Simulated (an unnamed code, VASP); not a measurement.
## TiO2: VASP beside the unnamed code

Contents of INCAR:

```
SYSTEM = TiO2
  ALGO = Normal
  EDIFF = 1E-8
  ENCUT = 520
  GGA = PE
  ISIF = 2
  ISMEAR = -1
  LASPH = .TRUE.
  LCHARG = .FALSE.
  LEFG = .TRUE.
  LREAL = .FALSE.
  LWAVE = .FALSE.
  NBANDS = 33
  NELM = 100
  PREC = Accurate
  SIGMA = 0.05
```

File KPOINTS:

```
k-points
0
G
  7 7 10
  0 0 0
```

The input POSCAR:

```
TiO2
1.0
    4.5631668562      0.0000000000      0.0000000000
    0.0000000000      4.5631668562      0.0000000000
    0.0000000000      0.0000000000      2.9391403412
Ti O
2 4
Direct
    0.0000000000      0.0000000000      0.0000000000
    0.5000000000      0.5000000000      0.5000000000
    0.3060000000      0.3060000000      0.0000000000
    0.1940000000      0.8060000000      0.5000000000
    0.6940000000      0.6940000000      0.0000000000
    0.8060000000      0.1940000000      0.5000000000
```

Input for the unnamed code:

```yaml
crystal:
  lattice:
    - [4.5631668562, 0.0, 0.0]
    - [0.0, 4.5631668562, 0.0]
    - [0.0, 0.0, 2.9391403412]
  atoms:
    - { symbol: Ti, position: [0.0, 0.0, 0.0] }
    - { symbol: Ti, position: [0.5, 0.5, 0.5] }
    - { symbol: O, position: [0.306, 0.306, 0.0] }
    - { symbol: O, position: [0.194, 0.806, 0.5] }
    - { symbol: O, position: [0.694, 0.694, 0.0] }
    - { symbol: O, position: [0.806, 0.194, 0.5] }
kpoints:
  mp_grid: { grid: [7, 7, 10] }
scf:
  occupations: { method: fermi_dirac, width: 0.05 }
hamiltonian:
  xc: pbe
  pseudopotentials: { kind: all_electron, datasets: crystal }
output:
  forces: true
  stress: true
  eigenvalues: true
  efg: { contact_densities: true }
```

Change from the starting cell: volume scaled by 0.98, crystal datasets.

Alike in both runs: task electric field gradients; functional PBE; k mesh 7 × 7 × 10; occupations fermi-dirac, width 0.05 eV; no spin polarisation.

|  | VASP | unnamed code |
| --- | --- | --- |
| version | VASP 6.6.1 | unnamed code |
| potentials or method | VASP PAW PBE potentials, release 64 (Ti_sv, O), cutoff 520 eV | all-electron PAW with datasets made for the crystal, scalar-relativistic |

|  | VASP | unnamed code | unnamed code less VASP |
| --- | --- | --- | --- |
| gap on the k mesh at the Fermi level (eV) | 1.96 | 1.98 | +0.021 |
| pressure (GPa) | 11.4 | 10.7 | -0.74 |
| traceless stress, the component that is largest in VASP (GPa) | 0.65 | 0.40 | -0.253 |
| rms of the force components (eV/Å) | 0.178 | 0.164 | -0.0145 |
| size of Vzz on the site where it differs most (V/Å²) | 26.4 | 25.8 | -0.57 |

Atom by atom the forces differ by 0.014 eV/Å (rms over components). The unnamed code ran all-electron here, and VASP with PAW potentials.

Run times:

- unnamed code: 18 s of wall time on 2 threads of an Arm Neoverse V1, started by `dft run input.yaml --threads 2 --pin off --max-ram 6144MiB --backend cpu --events-out ev --progress --plain --runs-dir out`.

Each time is that of a single run on a host shared with other jobs, which can slow it. A run may also have computed things that aren't shown. The unnamed code was a development build. These times show the scale of the cost.
